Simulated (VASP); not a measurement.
# PbO2 in VASP: further runs

Runs on PbO2. Level: PBEsol. Tasks: single point.

Program: VASP 6.6.1. These are calculated values, not measurements. Logs are shortened: lines on timing, memory, paths and dates and some standing lists are left out, and cuts for length are marked.

### 1 The cell of the first run

The cell holds a slab with vacuum, 3 atoms: a = 3.227 Å, b = 3.227 Å, c = 29.161 Å, α = 90.00°, β = 90.00°, γ = 120.00°.

### 2 Single point, PBEsol

INCAR reads:

```
SYSTEM = PbO2
ALGO = Normal
DIPOL = 0.5 0.5 0.309
EDIFF = 1E-6
ENCUT = 520
GGA = PS
GGA_COMPAT = .FALSE.
IDIPOL = 3
ISIF = 2
ISMEAR = -1
LASPH = .TRUE.
LCHARG = .FALSE.
LDIPOL = .TRUE.
LREAL = .FALSE.
LWAVE = .FALSE.
NBANDS = 20
NELM = 120
NELMDL = -8
PREC = Accurate
SIGMA = 0.02
```

KPOINTS reads:

```
k-points
0
G
  6 6 1
  0 0 0
```

POSCAR reads:

```
PbO2
1.0
    3.2266568574      0.0000000000      0.0000000000
   -1.6133284287      2.7943668078      0.0000000000
    0.0000000000      0.0000000000     29.1605373616
Pb O
1 2
Direct
    0.3333333333      0.6666666667      0.3086362877
    0.6666666667      0.3333333333      0.3521443905
    0.6666666667      0.3333333333      0.2651281850
```

Potentials or basis: VASP PAW PBE potentials, release 64 (Pb_d, O).

Run with:

```bash
cat potpaw_PBE.64/Pb_d/POTCAR potpaw_PBE.64/O/POTCAR > POTCAR
mpirun -np 1 vasp_std > vasp.out
```

OUTCAR:

```text
SYSTEM = PbO2
   EDIFF = 1E-6
   ENCUT = 520
   GGA = PS
   ISIF = 2
   ISMEAR = -1
   LASPH = .TRUE.
   LREAL = .FALSE.
   NELM = 120
   NELMDL = -8
   PREC = Accurate

 ion  position               nearest neighbor table
   1  0.333  0.667  0.309-   3 2.25   3 2.25   3 2.25   2 2.25   2 2.25   2 2.25
   2  0.667  0.333  0.352-   1 2.25   1 2.25   1 2.25
   3  0.667  0.333  0.265-   1 2.25   1 2.25   1 2.25

  LATTYP: Found a hexagonal cell.
 ALAT       =     3.2266568574
 C/A-ratio  =     9.0373840945

  Lattice vectors:

 A1 = (   3.2266568574,   0.0000000000,   0.0000000000)
 A2 = (  -1.6133284287,   2.7943668078,   0.0000000000)
 A3 = (   0.0000000000,   0.0000000000,  29.1605373616)

Analysis of symmetry for initial positions (statically):
=====================================================================
 Subroutine PRICEL returns:
 Original cell was already a primitive cell.

 Routine SETGRP: Setting up the symmetry group for a
 hexagonal supercell.

 Subroutine GETGRP returns: Found 12 space group operations
 (whereof  6 operations were pure point group operations)
 out of a pool of 24 trial point group operations.

The static configuration has the point symmetry C_3v.
 The point group associated with its full space group is D_3h.

Analysis of symmetry for dynamics (positions and initial velocities):
=====================================================================
 Subroutine PRICEL returns:
 Original cell was already a primitive cell.

 Routine SETGRP: Setting up the symmetry group for a
 hexagonal supercell.

 Subroutine GETGRP returns: Found 12 space group operations
 (whereof  6 operations were pure point group operations)
 out of a pool of 24 trial point group operations.

The dynamic configuration has the point symmetry C_3v.
 The point group associated with its full space group is D_3h.

 Subroutine INISYM returns: Found 12 space group operations
 (whereof  6 operations are pure point group operations),
 and found     1 'primitive' translations

----------------------------------------------------------------------------------------

                                     Primitive cell

  volume of cell :     262.9249

  direct lattice vectors                    reciprocal lattice vectors
     3.226656857  0.000000000  0.000000000     0.309918298  0.178931413  0.000000000
    -1.613328429  2.794366808  0.000000000     0.000000000  0.357862825  0.000000000
     0.000000000  0.000000000 29.160537362     0.000000000  0.000000000  0.034292921

  length of vectors
     3.226656857  3.226656857 29.160537362     0.357862825  0.357862825  0.034292921
[... 72 lines left out ...]
   ISYM   =      2    0-nonsym 1-usesym 2-fastsym
   POTIM  = 0.5000    time-step for ionic-motion
   TEBEG  =    0.0;   TEEND  =   0.0 temperature during run
   PSTRESS=    0.0 pullay stress
   NELECT =      26.0000    total number of electrons
   NUPDOWN=      -1.0000    fix difference up-down
   EMIN   =  10.00;   EMAX   =-10.00  energy-range for DOS
   EFERMI =   0.00;   METHOD = LEGACY
   ISMEAR =    -1;   SIGMA  =   0.02  broadening in eV -4-tet -1-fermi 0-gaus
   EFERMI_NEDOS =   21; number of points for ismear=-14 and -15
   IALGO  =     38    algorithm
   IMIX   =      4    mixing-type and parameters
     AMIX     =   0.40;   BMIX     =  1.00
     AMIX_MAG =   1.60;   BMIX_MAG =  1.00
  volume/ion in A,a.u.               =      87.64       591.43
  Fermi-wavevector in a.u.,A,eV,Ry     =   0.757046  1.430609  7.797744  0.573118
  Thomas-Fermi vector in A             =   1.855303
   LORBIT       =      0    0 simple, 1 ext, 2 COOP (PROOUT), +10 PAW based schemes
   GGA     = PS    functional components
   LHFCALC =     F    Hartree Fock is set to
   AEXX    =    0.0000 exact exchange contribution
   IVDW    =     0    specifies the selected vdW correction
   LEPSILON=     F    determine dielectric tensor
   LRPA    =     F    only Hartree local field effects (RPA)
 non-spin polarized calculation
  energy-cutoff  :      520.00
  volume of cell :      262.92
 maximum number of plane-waves:      7158
 NGX is ok and might be reduce to    24
   NGX = 11   NGY = 11   NGZ =109

 dipolmoment           0.000000      0.000000      0.000001 electrons x Angstroem

 number of electron      26.0000002 magnetization

 dipolmoment           0.000000      0.000000     -0.000000 electrons x Angstroem

 Free energy of the ion-electron system (eV)
  ---------------------------------------------------
  ext. energy  EPLUGINS =         0.00000000
  ---------------------------------------------------
  free energy    TOTEN  =       -15.58163427 eV

  energy without entropy =      -15.57831958  energy(sigma->0) =      -15.57997692

 E-fermi :  -6.3027     XC(G=0):  -2.0974

 val. band max:       -6.3200790728   @ k =   0.0000   0.0000   0.0000
 cond. band min:      -5.3231487589   @ k =   0.1667  -0.0000   0.0000
 fundamental gap:      0.9969303139
 Fermi energy:        -6.3026869390

 k-point     1 :       0.0000    0.0000    0.0000
  band No.  band energies     occupation
      1     -24.5298      2.00000
      2     -22.7383      2.00000
      3     -22.2656      2.00000
      4     -22.2656      2.00000
      5     -22.0107      2.00000
      6     -21.7834      2.00000
[... 150 lines left out ...]
     19       6.4949      0.00000
     20       6.7404      0.00000

------------------------ aborting loop because EDIFF is reached ----------------------------------------

 vacuum level on the upper side and lower side of the slab       (xc-potential included)        -0.015        -0.015

  FORCE on cell =-STRESS in cart. coord.  units (eV):
  Direction    XX          YY          ZZ          XY          YZ          ZX
  --------------------------------------------------------------------------------------
  -------------------------------------------------------------------------------------
  Total        0.2234757      0.2234757      0.2490371      0.0000000     -0.0000000      0.0000000
  in kB        1.3617870      1.3617870      1.5175498      0.0000000     -0.0000000      0.0000000
  external PRESSURE =       1.4137079 kB  Pullay stress =       0.0000000 kB

 VOLUME and BASIS-vectors are now :
 -----------------------------------------------------------------------------
  energy-cutoff  :      520.00
  volume of cell :      262.92
      direct lattice vectors                 reciprocal lattice vectors
     3.226656857  0.000000000  0.000000000     0.309918298  0.178931413  0.000000000
    -1.613328429  2.794366808  0.000000000     0.000000000  0.357862825  0.000000000
     0.000000000  0.000000000 29.160537362     0.000000000  0.000000000  0.034292921

 POSITION                                       TOTAL-FORCE (eV/Angst)
 -----------------------------------------------------------------------------------
     -0.00000      1.86291      9.00000        -0.000000      0.000000     -0.000000
      1.61333      0.93146     10.26872         0.000000      0.000000      0.123626
      1.61333      0.93146      7.73128        -0.000000      0.000000     -0.123626
 -----------------------------------------------------------------------------------
    total drift:                               -0.000000     -0.000000     -0.000175

  FREE ENERGIE OF THE ION-ELECTRON SYSTEM (eV)
  ---------------------------------------------------
  free  energy   TOTEN  =       -15.5816342674 eV

  energy  without entropy=      -15.5783195774  energy(sigma->0) =      -15.57997692

 vacuum level on the upper side and lower side of the slab         1.941         1.941
```

OSZICAR:

```text
N       E                     dE             d eps       ncg     rms          rms(c)
DAV:   1     0.275420450874E+03    0.27542E+03   -0.10476E+04   296   0.993E+02
DAV:   2     0.177729445567E+02   -0.25765E+03   -0.24767E+03   392   0.279E+02
DAV:   3    -0.168329372758E+02   -0.34606E+02   -0.33737E+02   364   0.125E+02
[... 14 lines left out ...]
DAV:  18    -0.155815926811E+02   -0.87878E-05   -0.57651E-07   320   0.998E-03    0.406E-03
DAV:  19    -0.155816276555E+02   -0.34974E-04   -0.37148E-06   296   0.123E-02    0.191E-03
DAV:  20    -0.155816301812E+02   -0.25257E-05   -0.21746E-07   324   0.348E-03    0.758E-04
DAV:  21    -0.155816333918E+02   -0.32106E-05   -0.95773E-08   276   0.260E-03    0.365E-04
DAV:  22    -0.155816342674E+02   -0.87567E-06   -0.33896E-08   268   0.185E-03
   1 F= -.15581634E+02 E0= -.15579977E+02  d E =-.331469E-02
```

Wall time 28 s (1 thread of Intel Xeon 6975P-C (Granite Rapids), shared host); peak memory 0.35 GiB.

What came out:

```yaml
Free_energy: -15.5816 eV
Largest_force: 0.124 eV/Å
```

Forces on the atoms (eV/Å):
```
Pb   0.000  0.000  0.000
O    0.000  0.000  0.124
O    0.000  0.000 -0.124
```

Caveat: the k points lie up to 0.37 Å⁻¹ apart; the PAW data sets were made with another functional, which shifts forces and pressure a little; spin-orbit coupling is left out, which moves the levels of the heavy elements.

### 3 Single point, PBEsol

INCAR reads:

```
SYSTEM = PbO2
PREC = Accurate ; ENCUT = 520
EDIFF = 1E-6 ; ISMEAR = 1
SIGMA = 0.05 ; LREAL = .FALSE.
LASPH = .TRUE. ; NELM = 120
ALGO = Normal ; ISIF = 2
LWAVE = .FALSE. ; LCHARG = .FALSE.
LDIPOL = .TRUE. ; IDIPOL = 3
DIPOL = 0.5 0.5 0.309 ; GGA = PS
NBANDS = 20 ; GGA_COMPAT = .FALSE.
NELMDL = -8
```

KPOINTS reads:

```
regular mesh
0
G
  6 6 1
  0 0 0
```

POSCAR is that of step 2.

Potentials or basis: VASP PAW PBE potentials, release 64 (Pb_d, O).

Run with:

```bash
cat potpaw_PBE.64/Pb_d/POTCAR potpaw_PBE.64/O/POTCAR > POTCAR
mpirun -np 1 vasp_std > vasp.out
```

OUTCAR:

```text
SYSTEM = PbO2
   PREC = Accurate
   ENCUT = 520
   EDIFF = 1E-6
   ISMEAR = 1
   LREAL = .FALSE.
   LASPH = .TRUE.
   NELM = 120
   ISIF = 2
   GGA = PS
   NELMDL = -8

 ion  position               nearest neighbor table
   1  0.333  0.667  0.309-   3 2.25   3 2.25   3 2.25   2 2.25   2 2.25   2 2.25
   2  0.667  0.333  0.352-   1 2.25   1 2.25   1 2.25
   3  0.667  0.333  0.265-   1 2.25   1 2.25   1 2.25

  LATTYP: Found a hexagonal cell.
 ALAT       =     3.2266568574
 C/A-ratio  =     9.0373840945

  Lattice vectors:

 A1 = (   3.2266568574,   0.0000000000,   0.0000000000)
 A2 = (  -1.6133284287,   2.7943668078,   0.0000000000)
 A3 = (   0.0000000000,   0.0000000000,  29.1605373616)

Analysis of symmetry for initial positions (statically):
=====================================================================
 Subroutine PRICEL returns:
 Original cell was already a primitive cell.

 Routine SETGRP: Setting up the symmetry group for a
 hexagonal supercell.

 Subroutine GETGRP returns: Found 12 space group operations
 (whereof  6 operations were pure point group operations)
 out of a pool of 24 trial point group operations.

The static configuration has the point symmetry C_3v.
 The point group associated with its full space group is D_3h.

Analysis of symmetry for dynamics (positions and initial velocities):
=====================================================================
 Subroutine PRICEL returns:
 Original cell was already a primitive cell.

 Routine SETGRP: Setting up the symmetry group for a
 hexagonal supercell.

 Subroutine GETGRP returns: Found 12 space group operations
 (whereof  6 operations were pure point group operations)
 out of a pool of 24 trial point group operations.

The dynamic configuration has the point symmetry C_3v.
 The point group associated with its full space group is D_3h.

 Subroutine INISYM returns: Found 12 space group operations
 (whereof  6 operations are pure point group operations),
 and found     1 'primitive' translations

----------------------------------------------------------------------------------------

[... 103 lines left out ...]
   AEXX    =    0.0000 exact exchange contribution
   IVDW    =     0    specifies the selected vdW correction
   LEPSILON=     F    determine dielectric tensor
   LRPA    =     F    only Hartree local field effects (RPA)
 non-spin polarized calculation
 Methfessel and Paxton  Order N= 1 SIGMA  =   0.05
  energy-cutoff  :      520.00
  volume of cell :      262.92
 maximum number of plane-waves:      7158
 NGX is ok and might be reduce to    24
   NGX = 11   NGY = 11   NGZ =109

 dipolmoment           0.000000      0.000000      0.000001 electrons x Angstroem

 number of electron      26.0000002 magnetization

 dipolmoment           0.000000      0.000000     -0.000001 electrons x Angstroem

 Free energy of the ion-electron system (eV)
  ---------------------------------------------------
  ext. energy  EPLUGINS =         0.00000000
  ---------------------------------------------------
  free energy    TOTEN  =       -15.57939588 eV

  energy without entropy =      -15.58075243  energy(sigma->0) =      -15.57984806

 E-fermi :  -6.3235     XC(G=0):  -2.0954

 val. band max:       -6.3244660360   @ k =   0.3333   0.3333   0.0000
 cond. band min:      -6.3214894124   @ k =   0.0000   0.0000   0.0000
 fundamental gap:      0.0029766236
 Fermi energy:        -6.3235127772

 k-point     1 :       0.0000    0.0000    0.0000
  band No.  band energies     occupation
      1     -24.5320      2.00000
      2     -22.7379      2.00000
      3     -22.2737      2.00000
      4     -22.2737      2.00000
      5     -22.0180      2.00000
      6     -21.7912      2.00000
[... 150 lines left out ...]
     19       6.4952      0.00000
     20       6.7412      0.00000

------------------------ aborting loop because EDIFF is reached ----------------------------------------

 vacuum level on the upper side and lower side of the slab       (xc-potential included)        -0.091        -0.091

  FORCE on cell =-STRESS in cart. coord.  units (eV):
  Direction    XX          YY          ZZ          XY          YZ          ZX
  --------------------------------------------------------------------------------------
  -------------------------------------------------------------------------------------
  Total        0.1654874      0.1654874      0.3394073      0.0000000      0.0000000     -0.0000000
  in kB        1.0084253      1.0084253      2.0682360      0.0000000      0.0000000     -0.0000000
  external PRESSURE =       1.3616955 kB  Pullay stress =       0.0000000 kB

 VOLUME and BASIS-vectors are now :
 -----------------------------------------------------------------------------
  energy-cutoff  :      520.00
  volume of cell :      262.92
      direct lattice vectors                 reciprocal lattice vectors
     3.226656857  0.000000000  0.000000000     0.309918298  0.178931413  0.000000000
    -1.613328429  2.794366808  0.000000000     0.000000000  0.357862825  0.000000000
     0.000000000  0.000000000 29.160537362     0.000000000  0.000000000  0.034292921

 POSITION                                       TOTAL-FORCE (eV/Angst)
 -----------------------------------------------------------------------------------
     -0.00000      1.86291      9.00000        -0.000000      0.000000      0.000000
      1.61333      0.93146     10.26872         0.000000     -0.000000      0.159425
      1.61333      0.93146      7.73128         0.000000      0.000000     -0.159425
 -----------------------------------------------------------------------------------
    total drift:                               -0.000000     -0.000000     -0.000182

  FREE ENERGIE OF THE ION-ELECTRON SYSTEM (eV)
  ---------------------------------------------------
  free  energy   TOTEN  =       -15.5793958776 eV

  energy  without entropy=      -15.5807524337  energy(sigma->0) =      -15.57984806

 vacuum level on the upper side and lower side of the slab         1.922         1.922
```

stdout:

```text
POSCAR found type information on POSCAR PbO
 POSCAR found :  2 types and       3 ions
 scaLAPACK will be used
 -----------------------------------------------------------------------------
|                                                                             |
|                                                                             |
|     You enforced a specific xc type in the INCAR file but a different       |
|     I HOPE YOU KNOW WHAT YOU ARE DOING!                                     |
|                                                                             |
 -----------------------------------------------------------------------------

 LDA part: xc-table for (Slater+PW92), standard interpolation
 POSCAR, INCAR and KPOINTS ok, starting setup
 FFT: planning ... GRIDC
 FFT: planning ... GRID_SOFT
 FFT: planning ... GRID
 WAVECAR not read
 entering main loop
```

Wall time 29 s (1 thread of Intel Xeon 6975P-C (Granite Rapids), shared host); peak memory 0.35 GiB.

What came out:

* Free energy: -15.5794 eV
* Largest force: 0.159 eV/Å
* Band gap on the k mesh: 0.00 eV, indirect (least direct gap 0.64 eV)

Forces in eV/Å, atoms in the order of the input:
```
Pb   0.000  0.000  0.000
O    0.000  0.000  0.159
O    0.000  0.000 -0.159
```

Caveat: the PAW data sets were made with another functional, which shifts forces and pressure a little; spin-orbit coupling is left out, which moves the levels of the heavy elements.
